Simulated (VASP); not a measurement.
# YCuF4 (P1) in VASP: single point with PBEsol

Aim: the single point of YCuF4 with PBEsol.

Everything below comes from runs of VASP 6.6.1. Logs are shortened: lines on timing, memory, paths and dates and some standing lists are left out, and cuts for length are marked.

## 1. The cell of the first run

The typed cell holds 6 atoms: a = 4.604 Å, b = 4.606 Å, c = 4.606 Å, α = 104.61°, β = 112.04°, γ = 111.85°.

## 2. Single point, PBEsol

Contents of INCAR:

```
SYSTEM = YCuF4
  PREC = Accurate
  ENCUT = 600
  EDIFF = 1E-6
  ISMEAR = -1
  SIGMA = 0.05
  LREAL = .FALSE.
  LASPH = .TRUE.
  NELM = 120
  ALGO = Normal
  ISIF = 2
  LWAVE = .FALSE.
  LCHARG = .FALSE.
  GGA = PS
  NBANDS = 34
  GGA_COMPAT = .FALSE.
```

Contents of KPOINTS:

```
Automatic mesh
0
G
  6 6 6
  0 0 0
```

Contents of POSCAR:

```
YCuF4
1.0
   -2.8143244043      2.5749654844      2.5783804315
    2.8162182738     -2.5722468749      2.5816123320
    2.8158595356      2.5727715586     -2.5813771822
Y Cu F
1 1 4
Direct
   -0.0523659622     -0.0518105304      0.0007963921
    0.9475068959      0.4481029597      0.5007879362
   -0.0004153651      0.4385674112      0.9592282103
    0.4797238979      0.0416220645      0.0424460665
    0.8960653905      0.8548810865      0.4394396919
    0.4158006859      0.4579788171      0.5623095882
```

Potentials or basis: VASP PAW PBE potentials, release 64 (Y_sv, Cu, F).

Run with:

```bash
$ cat potpaw_PBE.64/Y_sv/POTCAR potpaw_PBE.64/Cu/POTCAR potpaw_PBE.64/F/POTCAR > POTCAR
$ mpirun -np 1 vasp_std > vasp.out
```

OUTCAR:

```text
SYSTEM = YCuF4
   PREC = Accurate
   ENCUT = 600
   EDIFF = 1E-6
   ISMEAR = -1
   LREAL = .FALSE.
   LASPH = .TRUE.
   NELM = 120
   ISIF = 2
   GGA = PS

 ion  position               nearest neighbor table
   1  0.948  0.948  0.001-   5 2.25   4 2.25   6 2.25   3 2.25   4 2.41   5 2.41   3 2.41   6 2.42
                             2 2.82   2 2.82
   2  0.948  0.448  0.501-   3 2.05   4 2.05   5 2.05   6 2.05   1 2.82   1 2.82
   3  1.000  0.439  0.959-   2 2.05   1 2.25   1 2.41
   4  0.480  0.042  0.042-   2 2.05   1 2.25   1 2.41
   5  0.896  0.855  0.439-   2 2.05   1 2.25   1 2.41
   6  0.416  0.458  0.562-   2 2.05   1 2.25   1 2.42

  LATTYP: Found a triclinic cell.
 ALAT       =    13.4234030115
 B/A-ratio  =     0.3834898006
 C/A-ratio  =     0.3844028092
 COS(alpha) =     0.0000551766
 COS(beta)  =     0.1923400706
 COS(gamma) =     0.9586530068

  Lattice vectors:

 A1 = (  -2.8131480112,  12.8677209609,  -2.5876058334)
 A2 = (   0.0015351313,   5.1477370430,  -0.0029967507)
 A3 = (  -0.0018938695,  -0.0027186095,  -5.1599927635)

Analysis of symmetry for initial positions (statically):
=====================================================================
 Subroutine PRICEL returns:
 Original cell was already a primitive cell.

 Routine SETGRP: Setting up the symmetry group for a
 triclinic supercell.

 Subroutine GETGRP returns: Found  1 space group operations
 (whereof  1 operations were pure point group operations)
 out of a pool of  2 trial point group operations.

The static configuration has the point symmetry C_1 .

Analysis of symmetry for dynamics (positions and initial velocities):
=====================================================================
 Subroutine PRICEL returns:
 Original cell was already a primitive cell.

 Routine SETGRP: Setting up the symmetry group for a
 triclinic supercell.

 Subroutine GETGRP returns: Found  1 space group operations
 (whereof  1 operations were pure point group operations)
 out of a pool of  2 trial point group operations.

The dynamic configuration has the point symmetry C_1 .

 Subroutine INISYM returns: Found  1 space group operations
 (whereof  1 operations are pure point group operations),
 and found     1 'primitive' translations

----------------------------------------------------------------------------------------

                                     Primitive cell

  volume of cell :      74.8005

  direct lattice vectors                    reciprocal lattice vectors
    -2.814324404  2.574965484  2.578380431    -0.000026195  0.194372885  0.193696323
     2.816218274 -2.572246875  2.581612332     0.177546271  0.000059835  0.193733525
     2.815859536  2.572771559 -2.581377182     0.177536280  0.194207076 -0.000167482

  length of vectors
     4.604227921  4.605677104  4.605619022     0.274406787  0.262783867  0.263126485

  position of ions in fractional coordinates (direct lattice)
     0.947634038  0.948189470  0.000796392
     0.947506896  0.448102960  0.500787936
     0.999584635  0.438567411  0.959228210
     0.479723898  0.041622064  0.042446066
     0.896065390  0.854881087  0.439439692
     0.415800686  0.457978817  0.562309588

  ion indices of the primitive-cell ions
   primitive index   ion index
                 1           1
                 2           2
                 3           3
                 4           4
                 5           5
                 6           6

----------------------------------------------------------------------------------------

 KPOINTS: Automatic mesh

Automatic generation of k-mesh.
 Grid dimensions read from file:
 generate k-points for:    6    6    6

 Generating k-lattice:

  Cartesian coordinates                     Fractional coordinates (reciprocal lattice)
    -0.000004366  0.032395481  0.032282721     0.166666667 -0.000000000  0.000000000
     0.029591045  0.000009972  0.032288921     0.000000000  0.166666667 -0.000000000
     0.029589380  0.032367846 -0.000027914     0.000000000 -0.000000000  0.166666667

  Length of vectors
     0.045734464  0.043797311  0.043854414

  Shift w.r.t. Gamma in fractional coordinates (k-lattice)
     0.000000000  0.000000000  0.000000000

 Subroutine IBZKPT returns following result:
 ===========================================

 Found    112 irreducible k-points:

 Following reciprocal coordinates:
            Coordinates               Weight
  0.000000  0.000000  0.000000      1.000000
  0.166667  0.000000  0.000000      2.000000
  0.333333  0.000000  0.000000      2.000000
  0.500000  0.000000  0.000000      1.000000
  0.000000  0.166667  0.000000      2.000000
  0.166667  0.166667  0.000000      2.000000
[... 16 lines left out ...]
  0.333333  0.000000  0.166667      2.000000
  0.500000  0.000000  0.166667      2.000000
 [... further k-points ...]
   k-points           NKPTS =    112   k-points in BZ     NKDIM =    112   number of bands    NBANDS=     34
   number of dos      NEDOS =    301   number of ions     NIONS =      6
   total plane-waves  NPLWV =  64000
   dimension x,y,z NGX =    40 NGY =   40 NGZ =   40
   dimension x,y,z NGXF=    80 NGYF=   80 NGZF=   80
   ions per type =               1   1   4
   NGX,Y,Z   is equivalent  to a cutoff of  14.44, 14.44, 14.44 a.u.
   NGXF,Y,Z  is equivalent  to a cutoff of  28.89, 28.88, 28.88 a.u.
 SYSTEM =  YCuF4
   PREC   = accura    normal or accurate (medium, high low for compatibility)
   ISTART =      0    job   : 0-new  1-cont  2-samecut
   ICHARG =      2    charge: 1-file 2-atom 10-const
   ISPIN  =      1    spin polarized calculation?
   LNONCOLLINEAR =      F non collinear calculations
   LSORBIT =      F    spin-orbit coupling
   LASPH  =      T    aspherical Exc in radial PAW
   ENCUT  =  600.0 eV  44.10 Ry    6.64 a.u.   9.20  9.20  9.20*2*pi/ulx,y,z
   NELM   =    120;   NELMIN=  2; NELMDL= -5     # of ELM steps
   EDIFF  = 0.1E-05   stopping-criterion for ELM
   LREAL  =      F    real-space projection
   EDIFFG = 0.1E-04   stopping-criterion for IOM
   NSW    =      0    number of steps for IOM
   IBRION =     -1    ionic relax: 0-MD 1-quasi-New 2-CG
   NFREE  =      0    steps in history (QN), initial steepest desc. (CG)
   ISIF   =      2    stress and relaxation
   ISYM   =      2    0-nonsym 1-usesym 2-fastsym
   POTIM  = 0.5000    time-step for ionic-motion
   TEBEG  =    0.0;   TEEND  =   0.0 temperature during run
   PSTRESS=    0.0 pullay stress
   NELECT =      50.0000    total number of electrons
   NUPDOWN=      -1.0000    fix difference up-down
   EMIN   =  10.00;   EMAX   =-10.00  energy-range for DOS
   EFERMI =   0.00;   METHOD = LEGACY
   ISMEAR =    -1;   SIGMA  =   0.05  broadening in eV -4-tet -1-fermi 0-gaus
   EFERMI_NEDOS =   21; number of points for ismear=-14 and -15
   IALGO  =     38    algorithm
   IMIX   =      4    mixing-type and parameters
     AMIX     =   0.40;   BMIX     =  1.00
     AMIX_MAG =   1.60;   BMIX_MAG =  1.00
  volume/ion in A,a.u.               =      12.47        84.13
  Fermi-wavevector in a.u.,A,eV,Ry     =   1.431408  2.704969 27.877368  2.048929
  Thomas-Fermi vector in A             =   2.551148
   LORBIT       =      0    0 simple, 1 ext, 2 COOP (PROOUT), +10 PAW based schemes
   GGA     = PS    functional components
   LHFCALC =     F    Hartree Fock is set to
   AEXX    =    0.0000 exact exchange contribution
   IVDW    =     0    specifies the selected vdW correction
   LEPSILON=     F    determine dielectric tensor
   LRPA    =     F    only Hartree local field effects (RPA)
 non-spin polarized calculation
  energy-cutoff  :      600.00
  volume of cell :       74.80
 maximum number of plane-waves:      2517
 NGX is ok and might be reduce to    40
   NGX = 19   NGY = 19   NGZ = 19

 number of electron      49.9999996 magnetization

 Free energy of the ion-electron system (eV)
  ---------------------------------------------------
  ext. energy  EPLUGINS =         0.00000000
  ---------------------------------------------------
  free energy    TOTEN  =       -36.18591299 eV

  energy without entropy =      -36.18591266  energy(sigma->0) =      -36.18591283

 E-fermi :   4.1901     XC(G=0): -10.5704

 val. band max:        3.5578964411   @ k =   0.5000   0.5000   0.5000
 cond. band min:       4.7173981232   @ k =   0.0000   0.0000   0.0000
 fundamental gap:      1.1595016822
 Fermi energy:         4.1901005153

 k-point     1 :       0.0000    0.0000    0.0000
  band No.  band energies     occupation
      1     -39.5324      2.00000
      2     -21.0914      2.00000
      3     -20.8223      2.00000
      4     -20.6336      2.00000
      5     -20.4047      2.00000
      6     -19.6676      2.00000
[... 26 lines left out ...]
     33      13.4778      0.00000
     34      13.9403      0.00000

 k-point     2 :       0.1667    0.0000    0.0000
  band No.  band energies     occupation
      1     -39.5308      2.00000
      2     -21.2752      2.00000
      3     -20.8399      2.00000
      4     -20.7092      2.00000
      5     -20.5908      2.00000
      6     -19.4455      2.00000
[... 26 lines left out ...]
     33      13.1922      0.00000
     34      13.3318      0.00000

 k-point     3 :       0.3333    0.0000    0.0000
  band No.  band energies     occupation
      1     -39.5275      2.00000
      2     -21.5356      2.00000
      3     -21.0737      2.00000
      4     -20.7425      2.00000
      5     -20.7011      2.00000
      6     -19.4035      2.00000
[... 26 lines left out ...]
     33      12.1869      0.00000
     34      12.7434      0.00000

 k-point     4 :       0.5000    0.0000    0.0000
  band No.  band energies     occupation
      1     -39.5259      2.00000
      2     -21.6360      2.00000
      3     -21.2037      2.00000
      4     -20.7445      2.00000
      5     -20.7175      2.00000
      6     -19.4011      2.00000
[... 26 lines left out ...]
     33      11.6976      0.00000
     34      12.1803      0.00000

 k-point     5 :       0.0000    0.1667    0.0000
  band No.  band energies     occupation
      1     -39.5308      2.00000
      2     -21.2958      2.00000
      3     -20.8290      2.00000
      4     -20.7672      2.00000
      5     -20.5011      2.00000
      6     -19.5666      2.00000
[... 621 lines left out ...]
 k-point    22 :       0.1667    0.0000    0.1667
  band No.  band energies     occupation
      1     -39.5283      2.00000
      2     -21.4725      2.00000
      3     -21.0619      2.00000
      4     -20.7662      2.00000
      5     -20.6035      2.00000
      6     -19.4030      2.00000
[... 26 lines left out ...]
     33      12.1406      0.00000
     34      13.7556      0.00000

 k-point    23 :       0.3333    0.0000    0.1667
  band No.  band energies     occupation
      1     -39.5259      2.00000
      2     -21.5822      2.00000
      3     -21.2742      2.00000
      4     -20.8691      2.00000
      5     -20.6144      2.00000
      6     -19.2711      2.00000
[... 26 lines left out ...]
     33      11.3927      0.00000
     34      12.4787      0.00000

 k-point    24 :       0.5000    0.0000    0.1667
  band No.  band energies     occupation
      1     -39.5259      2.00000
      2     -21.5933      2.00000
      3     -21.2570      2.00000
      4     -20.8733      2.00000
      5     -20.6225      2.00000
      6     -19.2510      2.00000
[... 26 lines left out ...]
     33      11.7433      0.00000
     34      12.2643      0.00000

 [... further k-points ...]
[... 5 lines left out ...]
  --------------------------------------------------------------------------------------
  -------------------------------------------------------------------------------------
  Total       -0.0631923     -0.0521265     -0.0838391     -0.0010936      0.0011023     -0.0033600
  in kB       -1.3535373     -1.1165170     -1.7957792     -0.0234250      0.0236101     -0.0719696
  external PRESSURE =      -1.4219445 kB  Pullay stress =       0.0000000 kB

 VOLUME and BASIS-vectors are now :
 -----------------------------------------------------------------------------
  energy-cutoff  :      600.00
  volume of cell :       74.80
      direct lattice vectors                 reciprocal lattice vectors
    -2.814324404  2.574965484  2.578380431    -0.000026195  0.194372885  0.193696323
     2.816218274 -2.572246875  2.581612332     0.177546271  0.000059835  0.193733525
     2.815859536  2.572771559 -2.581377182     0.177536280  0.194207076 -0.000167482

 POSITION                                       TOTAL-FORCE (eV/Angst)
 -----------------------------------------------------------------------------------
      0.00560      0.00320      4.88916        -0.000030     -0.000026      0.000176
      0.00551      2.57558      2.30714         0.000154      0.000065     -0.000565
      1.12300      3.91367      1.23339         0.019334      0.016872     -0.011586
     -1.11336      1.23741      1.23479        -0.019222     -0.016933     -0.011598
      1.12311      1.23895      3.38301         0.019107     -0.017275      0.011758
      1.70296      1.33933      0.80288        -0.019342      0.017297      0.011815
 -----------------------------------------------------------------------------------
    total drift:                                0.000286     -0.000013     -0.000731

  FREE ENERGIE OF THE ION-ELECTRON SYSTEM (eV)
  ---------------------------------------------------
  free  energy   TOTEN  =       -36.1859129911 eV

  energy  without entropy=      -36.1859126598  energy(sigma->0) =      -36.18591283
```

Run time: 7.9 min. Hardware: 1 thread of Oxide Virtual Turin-like, shared host; peak memory 0.47 GiB.

What came out:

```
Free energy            : -36.1859 eV
Pressure               : -0.1 GPa
Largest force          : 0.029 eV/Å
Band gap on the k mesh : 1.16 eV (least direct gap 1.81 eV)
```

Forces on the atoms (eV/Å):
```
Y    0.000  0.000  0.000
Cu   0.000  0.000 -0.001
F    0.019  0.017 -0.012
F   -0.019 -0.017 -0.012
F    0.019 -0.017  0.012
F   -0.019  0.017  0.012
```

Levels at points of the mesh, in eV from the valence-band top:
```csv
k point,band 23,band 24,band 25,band 26,band 27,band 28
"(0.00, 0.00, 0.00)",-0.85,-0.78,-0.65,1.16,2.55,3.50
"(0.50, 0.00, 0.00)",-0.73,-0.47,-0.29,3.04,3.71,4.44
"(0.00, 0.50, 0.00)",-0.75,-0.73,-0.08,2.73,3.50,3.98
"(0.50, 0.50, 0.00)",-0.73,-0.62,-0.16,2.88,3.66,3.94
"(0.00, 0.00, 0.50)",-0.73,-0.62,-0.16,2.88,3.66,3.94
"(0.50, 0.00, 0.50)",-0.75,-0.73,-0.08,2.73,3.50,3.98
"(0.00, 0.50, 0.50)",-0.73,-0.47,-0.29,3.04,3.71,4.44
"(0.50, 0.50, 0.50)",-0.43,-0.19,0.00,3.57,3.95,6.01
```

Caveat: the PAW data sets were made with another functional, which shifts forces and pressure a little.
